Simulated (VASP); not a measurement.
Wanted: the native input for a VASP 6.6.1 run.

```yaml
Task: single point
Functional: LDA
Potentials_or_basis: VASP PAW LDA potentials, release 64 (Se, W_sv, Te)
Cutoff: 400 eV
k_mesh: 12 × 12 × 1
Occupations: gaussian, width 0.04 eV
Spin: no spin polarisation
Dipole_correction: yes
Further_INCAR_settings: ALGO = Normal; EDIFF = 1e-06; NBANDS = 35; NELMDL = -8
```

The structure of TeW2Se3 (an interface model) lies in POSCAR:

```
TeW2Se3
1.0
    3.3029713055      0.0000000000      0.0000000000
   -1.6514856528      2.8604570585      0.0000000000
    0.0000000000      0.0000000000     24.8400000000
Se W Te
3 2 1
Direct
    0.6666666667      0.3333333333      0.3030835453
    0.6666666667      0.3333333333      0.4355460730
    0.3333333333      0.6666666667      0.5582077705
    0.3333333333      0.6666666667      0.3692363365
    0.6666666667      0.3333333333      0.6240270765
    0.3333333333      0.6666666667      0.6998347859
```

The input as run:

INCAR

```
ALGO = Normal ; DIPOL = 0.5 0.5 0.498
EDIFF = 1E-6 ; ENCUT = 400
GGA = CA ; GGA_COMPAT = False
IDIPOL = 3 ; ISIF = 2
ISMEAR = 0 ; LASPH = True
LCHARG = False ; LDIPOL = True
LREAL = False ; LWAVE = False
NBANDS = 35 ; NELM = 120
NELMDL = -8 ; PREC = Accurate
SIGMA = 0.04
```

KPOINTS

```
k-points
0
Gamma
  12 12 1
```

Potentials or basis: VASP PAW LDA potentials, release 64 (Se, W_sv, Te).

Run with:

```console
$ cat potpaw_LDA.64/Se/POTCAR potpaw_LDA.64/W_sv/POTCAR potpaw_LDA.64/Te/POTCAR > POTCAR
$ mpirun -np 1 vasp_std > vasp.out
```

It gave:

- Largest force: 0.101 eV/Å
- Band gap on the k mesh: 0.96 eV (least direct gap 1.51 eV)

Caveat: spin-orbit coupling is left out, which moves the levels of the heavy elements.

Run time: 3.1 min on 1 thread of Intel(R) Xeon(R) Processor (Emerald Rapids) (shared host), peak memory 0.3 GiB.
